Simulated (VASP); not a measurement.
Mg3S2:

```
CELL_PARAMETERS angstrom
4.15585 0.00000 0.00000
0.00000 5.11247 0.00000
0.00000 0.00000 6.16320
ATOMIC_POSITIONS crystal
Mg 0.00000 0.00000 0.50000
Mg 0.50000 0.00000 0.00000
Mg 0.00000 0.00000 0.00000
S 0.50000 0.50000 0.50000
S 0.50000 0.00000 0.50000
```

The cell was generated, and may not be a known phase.

| Property | Result |
| --- | --- |
| Program | VASP 6.6.1 |
| Task | relaxation of cell and atoms |
| Functional | PBE |
| Potentials or basis | VASP PAW PBE potentials, release 64 (Mg, S) |
| Cutoff | 600 eV |
| k mesh | 4 × 3 × 3 |
| Occupations | gaussian, width 0.2 eV |
| Spin | no spin polarisation |

At the start: pressure 15.3 GPa; volume 26.19 Å³/atom.

Problem. How do energy, volume and symmetry change on relaxing?

Solution. Over 10 steps the energy falls by 956.9 meV/atom and the volume is 29.10 Å³/atom (+11.1 %); space group Pmmm (No. 47, to 0.1 Å) before and after.

Step by step:
| step | energy change (eV) | largest force (eV/Å) | pressure (GPa) | volume (Å³) |
| --- | --- | --- | --- | --- |
| 1 | 0.0000 | 0.0000 | 15.28 | 130.95 |
| 2 | -4.4196 | 0.0000 | -3.34 | 176.36 |
| 3 | -4.4930 | 0.0000 | -1.68 | 163.18 |
| 4 | -4.5158 | 0.0000 | -2.51 | 168.16 |
| 5 | -4.5174 | 0.0000 | -2.33 | 166.95 |
| 6 | -4.6997 | 0.0000 | -1.33 | 156.79 |
| 7 | -4.7536 | 0.0000 | -0.27 | 149.69 |
| 8 | -4.7548 | 0.0000 | -0.02 | 148.30 |
| 9 | -4.7701 | 0.0000 | 0.04 | 147.34 |
| 10 | -4.7844 | 0.0000 | 0.22 | 145.51 |

Final structure:
```
Mg S
1.0
     5.53542    0.00000    0.00000
     0.00000    4.66303    0.00000
     0.00000    0.00000    5.63722
Mg S
3 2
Direct
  0.00000 0.00000 0.50000
  0.50000 0.00000 0.00000
  0.00000 0.00000 0.00000
  0.50000 0.50000 0.50000
  0.50000 0.00000 0.50000
```

Caveat: the k points lie up to 0.45 Å⁻¹ apart in the final cell; a cell axis changed by over 15 % at a fixed basis, so the end point is rough.

The PBE cell relaxation behind this (5 atoms in its input) needed 7.3 min of wall time on one MPI rank of Intel Xeon (Emerald Rapids). The command was `mpirun -np 1 vasp_std > vasp.out`. The host was shared with other jobs, which can slow a run.
